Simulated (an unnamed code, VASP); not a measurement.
# One calculation of IrO, two programs

```xyz
2
Lattice="0.0000 2.3648 2.3648 2.3648 0.0000 2.3648 2.3648 2.3648 0.0000" Properties=species:S:1:pos:R:3 pbc="T T T"
Ir    0.0000    0.0000    0.0000
O     1.1824    1.1824    1.1824
```

Alike in both runs: task relaxation of cell and atoms; functional r2SCAN; k mesh 16 × 16 × 16; occupations gaussian, width 0.1 eV; no spin polarisation.

|  | VASP | unnamed code |
| --- | --- | --- |
| version | VASP 6.6.1 | unnamed code |
| potentials or method | VASP PAW PBE potentials, release 64 (Ir, O) | scalar-relativistic, plane waves, PAW |
| plane-wave cutoff (eV) | 600 | 500 |
| valence electrons in the cell | 15 | 23 |

|  | VASP | unnamed code | unnamed code less VASP |
| --- | --- | --- | --- |
| gap on the k mesh at the Fermi level, each at its own relaxed structure (eV) | none | none | - |
| relaxed volume (Å³/atom) | 13.36 | 13.22 | -0.134 |
| relaxed length of the cell vector where the two differ most in proportion (Å) | 3.356 | 3.344 | -0.0113 |

VASP's potentials were made for PBE, not for r2SCAN. A gap of «none» marks a metal or a gap that the smearing closes. VASP's potentials hold 15 valence electrons a cell and the unnamed code's 23, so a difference there can come from the potentials and not from the codes.

Neither program's run includes spin-orbit coupling.

Time and hardware:

- unnamed code: 27 s of wall time on 1 thread of an Intel Xeon Platinum 8488C (Sapphire Rapids), started by `dft run input.yaml --threads 1 --pin off --max-ram 2560MiB --backend cpu --events-out ev --progress --plain --runs-dir out`.

Each run was timed once on a shared host, so it is rough. The unnamed code's time covers its whole relaxation, of 2 steps. The unnamed code was a development build.
